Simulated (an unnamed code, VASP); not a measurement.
**Two plane-wave programs on MgI2**

```
Mg I
1.0
     4.13073    0.00000    0.00000
    -2.06536    3.57731    0.00000
     0.00000    0.00000    6.81361
Mg I
1 2
Direct
  0.00000 0.00000 0.00000
  0.33333 0.66667 0.75598
  0.66667 0.33333 0.24402
```

Change from the starting cell: strain along c alone, the other axes held, atoms relaxed: -3.0 %.

Alike in both runs: functional PBEsol; k mesh 6 × 6 × 4; occupations gaussian, width 0.02 eV; no spin polarisation.

The unnamed code relaxed the structure, and its values are those at the end. VASP's run is a single point on that final structure, the one shown.

|  | VASP | unnamed code |
| --- | --- | --- |
| version | VASP 6.6.1 | unnamed code |
| potentials or method | VASP PAW PBE potentials, release 64 (Mg, I) | scalar-relativistic, plane waves, PAW |
| plane-wave cutoff (eV) | 520 | 420 |
| valence electrons in the cell | 16 | 44 |

```tsv
	VASP	unnamed code	unnamed code less VASP
gap on the k mesh at the Fermi level (eV)	3.44	3.46	+0.015
least direct gap on the mesh (eV)	3.61	3.62	+0.010
pressure (GPa)	0.2	0.2	+0.03
```

VASP's potentials were made for PBE, not for PBEsol. VASP's potentials hold 16 valence electrons a cell and the unnamed code's 44, so a difference there can come from the potentials and not from the codes. The unnamed code's warnings: stress scf threshold loose.

Neither program's run includes spin-orbit coupling.

Time and hardware:

|  | unnamed code | VASP |
| --- | --- | --- |
| wall time | 11 s | not given |
| run on | 1 thread | 1 core |
| processor | Arm Neoverse V2 | AMD EPYC 9R45 (Zen 5) |
| launch command | `dft run input.yaml --threads 1 --pin off --max-ram 2560MiB --backend cpu --events-out ev --progress --plain --runs-dir out` | `mpirun -np 1 vasp_std > vasp.out` |

Each time is that of a single run on a host shared with other jobs, which can slow it. The unnamed code's time covers its whole relaxation, of 4 steps. The unnamed code was a development build.
